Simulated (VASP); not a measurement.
# BN in VASP: a series of runs

Runs on BN. Level: LDA. Tasks: single point.

Everything below comes from runs of VASP 6.6.1. Logs are shortened: lines on timing, memory, paths and dates and some standing lists are left out, and cuts for length are marked.

**1. The cell of the first run**

The cell holds a slab with vacuum, 2 atoms: a = 2.301 Å, b = 2.301 Å, c = 28.000 Å, α = 90.00°, β = 90.00°, γ = 120.00°.

**2. Single point, LDA**

INCAR reads:

```
SYSTEM = BN
PREC = Accurate
ENCUT = 520
EDIFF = 1E-6
ISMEAR = 0
SIGMA = 0.02
LREAL = .False.
LASPH = .True.
NELM = 120
ALGO = Normal
ISIF = 2
LWAVE = .False.
LCHARG = .False.
LDIPOL = .True.
IDIPOL = 3
DIPOL = 0.5 0.5 0.500
GGA = CA
NBANDS = 11
GGA_COMPAT = .False.
NELMDL = -8
```

KPOINTS reads:

```
Automatic mesh
0
Gamma
  12 12 1
  0 0 0
```

POSCAR reads:

```
BN
1.0
    2.3010000000      0.0000000000      0.0000000000
   -1.1505000000      1.9927244541      0.0000000000
    0.0000000000      0.0000000000     28.0000000000
B N
1 1
Direct
    0.3333333333      0.6666666667      0.5000000000
    0.6666666667      0.3333333333      0.5000000000
```

Potentials or basis: VASP PAW LDA potentials, release 64 (B, N).

On the command line:

```sh
cat potpaw_LDA.64/B/POTCAR potpaw_LDA.64/N/POTCAR > POTCAR
mpirun -np 1 vasp_std > vasp.out
```

OUTCAR:

```text
SYSTEM = BN
   PREC = Accurate
   ENCUT = 520
   EDIFF = 1E-6
   ISMEAR = 0
   LREAL = .False.
   LASPH = .True.
   NELM = 120
   ISIF = 2
   GGA = CA
   NELMDL = -8

 ion  position               nearest neighbor table
   1  0.333  0.667  0.500-   2 1.33   2 1.33   2 1.33
   2  0.667  0.333  0.500-   1 1.33   1 1.33   1 1.33

  LATTYP: Found a hexagonal cell.
 ALAT       =     2.3010000000
 C/A-ratio  =    12.1686223381

  Lattice vectors:

 A1 = (   2.3010000000,   0.0000000000,   0.0000000000)
 A2 = (  -1.1505000000,   1.9927244541,   0.0000000000)
 A3 = (   0.0000000000,   0.0000000000,  28.0000000000)

Analysis of symmetry for initial positions (statically):
=====================================================================
 Subroutine PRICEL returns:
 Original cell was already a primitive cell.

 Routine SETGRP: Setting up the symmetry group for a
 hexagonal supercell.

 Subroutine GETGRP returns: Found 12 space group operations
 (whereof 12 operations were pure point group operations)
 out of a pool of 24 trial point group operations.

The static configuration has the point symmetry D_3h.

Analysis of symmetry for dynamics (positions and initial velocities):
=====================================================================
 Subroutine PRICEL returns:
 Original cell was already a primitive cell.

 Routine SETGRP: Setting up the symmetry group for a
 hexagonal supercell.

 Subroutine GETGRP returns: Found 12 space group operations
 (whereof 12 operations were pure point group operations)
 out of a pool of 24 trial point group operations.

The dynamic configuration has the point symmetry D_3h.

 Subroutine INISYM returns: Found 12 space group operations
 (whereof 12 operations are pure point group operations),
 and found     1 'primitive' translations

----------------------------------------------------------------------------------------

                                     Primitive cell

  volume of cell :     128.3873

  direct lattice vectors                    reciprocal lattice vectors
     2.301000000  0.000000000  0.000000000     0.434593655  0.250912764  0.000000000
    -1.150500000  1.992724454  0.000000000     0.000000000  0.501825527  0.000000000
     0.000000000  0.000000000 28.000000000     0.000000000  0.000000000  0.035714286

  length of vectors
     2.301000000  2.301000000 28.000000000     0.501825527  0.501825527  0.035714286

  position of ions in fractional coordinates (direct lattice)
     0.333333333  0.666666667  0.500000000
     0.666666667  0.333333333  0.500000000

  ion indices of the primitive-cell ions
   primitive index   ion index
                 1           1
                 2           2

----------------------------------------------------------------------------------------

 KPOINTS: Automatic mesh

Automatic generation of k-mesh.
 Grid dimensions read from file:
 generate k-points for:   12   12    1

 Generating k-lattice:

  Cartesian coordinates                     Fractional coordinates (reciprocal lattice)
     0.036216138  0.020909397  0.000000000     0.083333333 -0.000000000  0.000000000
     0.000000000  0.041818794  0.000000000     0.000000000  0.083333333  0.000000000
     0.000000000  0.000000000  0.035714286     0.000000000  0.000000000  1.000000000

  Length of vectors
     0.041818794  0.041818794  0.035714286

  Shift w.r.t. Gamma in fractional coordinates (k-lattice)
     0.000000000  0.000000000  0.000000000

 Subroutine IBZKPT returns following result:
 ===========================================

 Found     19 irreducible k-points:

 Following reciprocal coordinates:
            Coordinates               Weight
  0.000000  0.000000  0.000000      1.000000
  0.083333  0.000000  0.000000      6.000000
  0.166667  0.000000  0.000000      6.000000
  0.250000  0.000000  0.000000      6.000000
  0.333333  0.000000  0.000000      6.000000
  0.416667  0.000000  0.000000      6.000000
[... 11 lines left out ...]
  0.333333  0.250000  0.000000     12.000000
  0.333333  0.333333  0.000000      2.000000
   k-points           NKPTS =     19   k-points in BZ     NKDIM =     19   number of bands    NBANDS=     11
   number of dos      NEDOS =    301   number of ions     NIONS =      2
   total plane-waves  NPLWV =  68040
   dimension x,y,z NGX =    18 NGY =   18 NGZ =  210
   dimension x,y,z NGXF=    36 NGYF=   36 NGZF=  420
   ions per type =               1   1
   NGX,Y,Z   is equivalent  to a cutoff of  13.00, 13.00, 12.47 a.u.
   NGXF,Y,Z  is equivalent  to a cutoff of  26.01, 26.01, 24.94 a.u.
 SYSTEM =  BN
   PREC   = accura    normal or accurate (medium, high low for compatibility)
   ISTART =      0    job   : 0-new  1-cont  2-samecut
   ICHARG =      2    charge: 1-file 2-atom 10-const
   ISPIN  =      1    spin polarized calculation?
   LNONCOLLINEAR =      F non collinear calculations
   LSORBIT =      F    spin-orbit coupling
   LASPH  =      T    aspherical Exc in radial PAW
   ENCUT  =  520.0 eV  38.22 Ry    6.18 a.u.   4.28  4.28 52.06*2*pi/ulx,y,z
   NELM   =    120;   NELMIN=  2; NELMDL= -8     # of ELM steps
   EDIFF  = 0.1E-05   stopping-criterion for ELM
   LREAL  =      F    real-space projection
   EDIFFG = 0.1E-04   stopping-criterion for IOM
   NSW    =      0    number of steps for IOM
   IBRION =     -1    ionic relax: 0-MD 1-quasi-New 2-CG
   NFREE  =      0    steps in history (QN), initial steepest desc. (CG)
   ISIF   =      2    stress and relaxation
   ISYM   =      2    0-nonsym 1-usesym 2-fastsym
   POTIM  = 0.5000    time-step for ionic-motion
   TEBEG  =    0.0;   TEEND  =   0.0 temperature during run
   PSTRESS=    0.0 pullay stress
   NELECT =       8.0000    total number of electrons
   NUPDOWN=      -1.0000    fix difference up-down
   EMIN   =  10.00;   EMAX   =-10.00  energy-range for DOS
   EFERMI =   0.00;   METHOD = LEGACY
   ISMEAR =     0;   SIGMA  =   0.02  broadening in eV -4-tet -1-fermi 0-gaus
   EFERMI_NEDOS =   21; number of points for ismear=-14 and -15
   IALGO  =     38    algorithm
   IMIX   =      4    mixing-type and parameters
     AMIX     =   0.40;   BMIX     =  1.00
     AMIX_MAG =   1.60;   BMIX_MAG =  1.00
  volume/ion in A,a.u.               =      64.19       433.20
  Fermi-wavevector in a.u.,A,eV,Ry     =   0.649029  1.226487  5.731302  0.421239
  Thomas-Fermi vector in A             =   1.717853
   LORBIT       =      0    0 simple, 1 ext, 2 COOP (PROOUT), +10 PAW based schemes
   GGA     = CA    functional components
   LHFCALC =     F    Hartree Fock is set to
   AEXX    =    0.0000 exact exchange contribution
   IVDW    =     0    specifies the selected vdW correction
   LEPSILON=     F    determine dielectric tensor
   LRPA    =     F    only Hartree local field effects (RPA)
 non-spin polarized calculation
 Gauss-broadening in eV      SIGMA  =   0.02
  energy-cutoff  :      520.00
  volume of cell :      128.39
 maximum number of plane-waves:      3531
 NGX is ok and might be reduce to    18
   NGX =  9   NGY =  9   NGZ =105

 number of electron       7.9999999 magnetization

 dipolmoment           0.000000      0.000000     -0.000000 electrons x Angstroem

 Free energy of the ion-electron system (eV)
  ---------------------------------------------------
  ext. energy  EPLUGINS =         0.00000000
  ---------------------------------------------------
  free energy    TOTEN  =       -18.36901932 eV

  energy without entropy =      -18.36901932  energy(sigma->0) =      -18.36901932

 E-fermi :  -4.4863     XC(G=0):  -1.6274

 val. band max:       -4.6031013703   @ k =   0.3333   0.3333   0.0000
 cond. band min:      -0.1696327684   @ k =   0.0000   0.0000   0.0000
 fundamental gap:      4.4334686018
 Fermi energy:        -4.4862701558

 k-point     1 :       0.0000    0.0000    0.0000
  band No.  band energies     occupation
      1     -23.6508      2.00000
      2     -11.3982      2.00000
      3      -5.5940      2.00000
      4      -5.5940      2.00000
      5      -0.1696      0.00000
      6       0.8527      0.00000
      7       1.0854      0.00000
      8       1.4613      0.00000
      9       1.6901      0.00000
     10       2.4352      0.00000
     11       2.7724      0.00000

 k-point     2 :       0.0833    0.0000    0.0000
  band No.  band energies     occupation
      1     -23.4926      2.00000
      2     -11.1758      2.00000
      3      -6.2141      2.00000
      4      -5.9330      2.00000
      5       0.0920      0.00000
      6       1.1083      0.00000
      7       1.3484      0.00000
      8       1.7212      0.00000
      9       1.9528      0.00000
     10       2.6925      0.00000
     11       3.0346      0.00000

 k-point     3 :       0.1667    0.0000    0.0000
  band No.  band energies     occupation
      1     -23.0246      2.00000
      2     -10.5171      2.00000
      3      -7.8061      2.00000
      4      -6.7468      2.00000
      5       0.8614      0.00000
      6       1.8685      0.00000
      7       2.1371      0.00000
      8       2.4987      0.00000
      9       2.7389      0.00000
     10       3.4585      0.00000
     11       3.8179      0.00000

 k-point     4 :       0.2500    0.0000    0.0000
  band No.  band energies     occupation
      1     -22.2706      2.00000
      2      -9.8666      2.00000
      3      -9.4525      2.00000
      4      -7.6750      2.00000
      5       2.1215      0.00000
      6       3.0762      0.00000
      7       3.4512      0.00000
      8       3.7745      0.00000
      9       4.0461      0.00000
     10       4.6725      0.00000
     11       5.1169      0.00000

 k-point     5 :       0.3333    0.0000    0.0000
  band No.  band energies     occupation
      1     -21.2948      2.00000
      2     -11.9697      2.00000
      3      -8.4630      2.00000
      4      -8.0627      2.00000
      5       3.4295      0.00000
      6       3.8553      0.00000
      7       5.2808      0.00000
      8       5.2903      0.00000
      9       5.7783      0.00000
     10       5.8697      0.00000
     11       6.7490      0.00000
[... 141 lines left out ...]
 k-point    16 :       0.4167    0.1667    0.0000
  band No.  band energies     occupation
      1     -19.4130      2.00000
      2     -14.3064      2.00000
      3     -10.5146      2.00000
      4      -5.3375      2.00000
      5       0.6409      0.00000
      6       9.0116      0.00000
      7       9.6599      0.00000
      8       9.6750      0.00000
      9      11.0985      0.00000
     10      11.1900      0.00000
     11      11.3445      0.00000

 k-point    17 :       0.2500    0.2500    0.0000
  band No.  band energies     occupation
      1     -19.9467      2.00000
      2     -13.1612      2.00000
      3     -10.8570      2.00000
      4      -6.1492      2.00000
      5       1.9472      0.00000
      6       6.6330      0.00000
      7       7.7781      0.00000
      8       8.1821      0.00000
      9       8.4929      0.00000
     10       8.7521      0.00000
     11       9.3511      0.00000

 k-point    18 :       0.3333    0.2500    0.0000
  band No.  band energies     occupation
      1     -19.1955      2.00000
      2     -14.0346      2.00000
      3     -11.4368      2.00000
      4      -5.0546      2.00000
      5       0.8368      0.00000
      6       8.7539      0.00000
      7       8.9908      0.00000
      8      10.8057      0.00000
      9      10.8490      0.00000
     10      11.2501      0.00000
     11      11.3479      0.00000

 k-point    19 :       0.3333    0.3333    0.0000
  band No.  band energies     occupation
      1     -18.8828      2.00000
      2     -14.1698      2.00000
      3     -11.9176      2.00000
      4      -4.6031      2.00000
      5       0.5602      0.00000
      6       8.3149      0.00000
      7      10.7064      0.00000
      8      11.5022      0.00000
      9      12.0737      0.00000
     10      13.1477      0.00000
     11      13.5197      0.00000

------------------------ aborting loop because EDIFF is reached ----------------------------------------

 vacuum level on the upper side and lower side of the slab       (xc-potential included)        -0.009        -0.009

  FORCE on cell =-STRESS in cart. coord.  units (eV):
  Direction    XX          YY          ZZ          XY          YZ          ZX
  --------------------------------------------------------------------------------------
  -------------------------------------------------------------------------------------
  Total       11.6285465     11.6285465     -0.0233470      0.0000000      0.0000000      0.0000000
  in kB      145.1156043    145.1156043     -0.2913532      0.0000000      0.0000000      0.0000000
  external PRESSURE =      96.6466184 kB  Pullay stress =       0.0000000 kB

 VOLUME and BASIS-vectors are now :
 -----------------------------------------------------------------------------
  energy-cutoff  :      520.00
  volume of cell :      128.39
      direct lattice vectors                 reciprocal lattice vectors
     2.301000000  0.000000000  0.000000000     0.434593655  0.250912764  0.000000000
    -1.150500000  1.992724454  0.000000000     0.000000000  0.501825527  0.000000000
     0.000000000  0.000000000 28.000000000     0.000000000  0.000000000  0.035714286

 POSITION                                       TOTAL-FORCE (eV/Angst)
 -----------------------------------------------------------------------------------
     -0.00000      1.32848     14.00000         0.000000      0.000000      0.000000
      1.15050      0.66424     14.00000        -0.000000     -0.000000      0.000000
 -----------------------------------------------------------------------------------
    total drift:                               -0.000000      0.000000      0.000000

  FREE ENERGIE OF THE ION-ELECTRON SYSTEM (eV)
  ---------------------------------------------------
  free  energy   TOTEN  =       -18.3690193203 eV

  energy  without entropy=      -18.3690193203  energy(sigma->0) =      -18.36901932

 vacuum level on the upper side and lower side of the slab         1.067         1.067
```

Run time: 33 s. Hardware: 1 thread of Intel Xeon Platinum 8375C at 2.90GHz (Ice Lake), shared host; peak memory 0.2 GiB.

Results:

```yaml
Free_energy: -18.3690 eV
Band_gap_on_the_k_mesh: 4.43 eV, indirect (least direct gap 5.16 eV)
```

**3. Single point, LDA**

This run uses another cell than the first one, of 66.90 Å³/atom, 1.042 times its volume.

INCAR reads:

```
SYSTEM = BN
PREC = Accurate ; ENCUT = 520
EDIFF = 1E-6 ; ISMEAR = 0
SIGMA = 0.02 ; LREAL = .False.
LASPH = .True. ; NELM = 120
ALGO = Normal ; ISIF = 2
LWAVE = .False. ; LCHARG = .False.
LDIPOL = .True. ; IDIPOL = 3
DIPOL = 0.5 0.5 0.500 ; GGA = CA
NBANDS = 11 ; GGA_COMPAT = .False.
NELMDL = -8
```

KPOINTS reads:

```
regular mesh
0
Gamma
  12 12 1
  0 0 0
```

POSCAR reads:

```
BN
1.0
    2.3490000000      0.0000000000      0.0000000000
   -1.1745000000      2.0342936735      0.0000000000
    0.0000000000      0.0000000000     28.0000000000
B N
1 1
Direct
    0.3333333333      0.6666666667      0.5000000000
    0.6666666667      0.3333333333      0.5000000000
```

Potentials or basis: VASP PAW LDA potentials, release 64 (B, N).

On the command line:

```sh
cat potpaw_LDA.64/B/POTCAR potpaw_LDA.64/N/POTCAR > POTCAR
mpirun -np 1 vasp_std > vasp.out
```

Wall time 35 s (1 thread of Intel Xeon Platinum 8375C at 2.90GHz (Ice Lake), shared host); peak memory 0.2 GiB.

The run converged. Its results:

```
Free energy            : -18.7784 eV
Band gap on the k mesh : 4.55 eV, indirect (least direct gap 5.02 eV)
```

Levels at points of the mesh, in eV from the valence-band top:
```csv
k point,band 1,band 2,band 3,band 4,band 5,band 6,band 7,band 8,band 9
"(0.00, 0.00, 0.00)",-18.64,-6.40,-1.10,-1.10,4.55,5.57,5.81,6.19,6.42
"(0.50, 0.00, 0.00)",-14.95,-9.64,-4.46,-1.13,4.98,11.63,13.31,14.02,14.18
```
